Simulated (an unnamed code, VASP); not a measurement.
# KRe3W: VASP beside the unnamed code

```
K Re W
1.0
     4.49374    0.00000    0.00000
     0.00000    4.49374    0.00000
     0.00000    0.00000    4.49374
K Re W
1 3 1
Direct
  0.00000 0.00000 0.00000
  0.00000 0.50000 0.50000
  0.50000 0.00000 0.50000
  0.50000 0.50000 0.00000
  0.50000 0.50000 0.50000
```

Alike in both runs: task relaxation of cell and atoms; functional PBE; k mesh 4 × 4 × 4; occupations gaussian, width 0.1 eV; no spin polarisation.

|  | VASP | unnamed code |
| --- | --- | --- |
| version | VASP 6.6.1 | unnamed code |
| potentials or method | VASP PAW PBE potentials, release 64 (K_sv, Re, W_sv), cutoff 600 eV | scalar-relativistic, plane waves, PAW |
| valence electrons in the cell | 44 | 68 |

VASP gave:

| Item | Value |
| --- | --- |
| gap on the k mesh at the Fermi level, each at its own relaxed structure (eV) | none |
| relaxed volume (Å³/atom) | 23.03 |
| relaxed cell length with the largest relative difference (Å) | 4.865 |

Q: Estimate the unnamed code's values.

A: gap on the k mesh at the Fermi level, each at its own relaxed structure (eV): none; relaxed volume (Å³/atom): 22.89; relaxed cell length with the largest relative difference (Å): 4.855.

A gap of «none» marks a metal or a gap that the smearing closes. VASP's potentials hold 44 valence electrons a cell and the unnamed code's 68, so a difference there can come from the potentials and not from the codes.

Neither program's run includes spin-orbit coupling. Noted on VASP's run: the volume moved by over 15 %.

How long it took:

- unnamed code: 16 s of wall time on 1 thread of an Arm Neoverse V1, started by `dft run input.yaml --threads 1 --pin off --max-ram 2560MiB --backend cpu --events-out ev --progress --plain --runs-dir out`.

Each time is that of a single run on a host shared with other jobs, which can slow it. The unnamed code's time covers its whole relaxation, of 6 steps. The unnamed code was a development build.
